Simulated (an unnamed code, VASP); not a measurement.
# ScH5: VASP beside the unnamed code

Contents of INCAR:

```
SYSTEM = ScH5
ALGO = Normal
EDIFF = 1E-7
EDIFFG = -0.04
ENCUT = 600
GGA = PE
IBRION = 2
ISIF = 3
ISMEAR = 0
LASPH = .TRUE.
LCHARG = .FALSE.
LREAL = .FALSE.
LWAVE = .FALSE.
NELM = 100
NSW = 90
PREC = Accurate
SIGMA = 0.1
```

Contents of KPOINTS:

```
k-points
0
G
  6 6 4
  0 0 0
```

Contents of POSCAR:

```
ScH5
1.0
    3.6811963700      0.0000000000      0.0000000000
   -1.8405981800      3.1880095700      0.0000000000
    0.0000000000      0.0000000000      4.0811325100
Sc H
1 5
Direct
    0.0000000000      0.0000000000      0.5000000000
    0.3333333300      0.6666666700      0.7388617400
    0.6666666700      0.3333333300      0.7388617400
    0.6666666700      0.3333333300      0.2611382600
    0.3333333300      0.6666666700      0.2611382600
    0.0000000000      0.0000000000      0.0000000000
```

Input for the unnamed code:

```yaml
crystal:
  lattice:
    - [3.68119637, 0.0, 0.0]
    - [-1.84059818, 3.18800957, 0.0]
    - [0.0, 0.0, 4.08113251]
  atoms:
    - { symbol: Sc, position: [0.0, 0.0, 0.5] }
    - { symbol: H, position: [0.33333333, 0.66666667, 0.73886174] }
    - { symbol: H, position: [0.66666667, 0.33333333, 0.73886174] }
    - { symbol: H, position: [0.66666667, 0.33333333, 0.26113826] }
    - { symbol: H, position: [0.33333333, 0.66666667, 0.26113826] }
    - { symbol: H, position: [0.0, 0.0, 0.0] }
basis:
  ecutwfc: 420
kpoints:
  mp_grid: { grid: [6, 6, 4] }
hamiltonian:
  xc: pbe
scf:
  occupations: { method: gaussian, width: 0.1 }
  lower_state_search: "off"
output:
  forces: true
  stress: true
  eigenvalues: true
relax:
  adjacent_minimum: "off"
  f_tol: 0.04
  max_steps: 70
  cell: { stress_tol: 0.4 }
```

Alike in both runs: task relaxation of cell and atoms; functional PBE; k mesh 6 × 6 × 4; occupations gaussian, width 0.1 eV; no spin polarisation.

|  | VASP | unnamed code |
| --- | --- | --- |
| version | VASP 6.6.1 | unnamed code |
| potentials or method | VASP PAW PBE potentials, release 64 (Sc_sv, H), cutoff 600 eV | scalar-relativistic, plane waves, PAW |
| valence electrons in the cell | 16 | 16 |

The unnamed code gave:

* gap on the k mesh at the Fermi level, each at its own relaxed structure (eV): none
* relaxed volume (Å³/atom): 6.72
* relaxed cell length with the largest relative difference (Å): 3.997

Task: Estimate VASP's values.

Result: gap on the k mesh at the Fermi level, each at its own relaxed structure (eV): none; relaxed volume (Å³/atom): 6.71; relaxed cell length with the largest relative difference (Å): 3.979.

A gap of «none» marks a metal or a gap that the smearing closes.

The k mesh is coarse, so the values compare programs but aren't converged. Noted on VASP's run: the volume moved by over 15 %.

How long it took:

|  | VASP | unnamed code |
| --- | --- | --- |
| wall time | not given | 22 s |
| run on | 1 core | 1 thread |
| processor | Intel Xeon Platinum 8488C (Sapphire Rapids) | Intel Xeon at 2.5 GHz (Skylake/Cascade Lake) |
| launch command | `mpirun -np 1 vasp_std > vasp.out` | `dft run input.yaml --threads 1 --pin off --max-ram 2560MiB --backend cpu --events-out ev --progress --plain --runs-dir out` |

Each time is that of a single run on a shared host, so it is rough. The unnamed code's time covers its whole relaxation, of 8 steps. The unnamed code was a development build. These times show the scale of the cost.
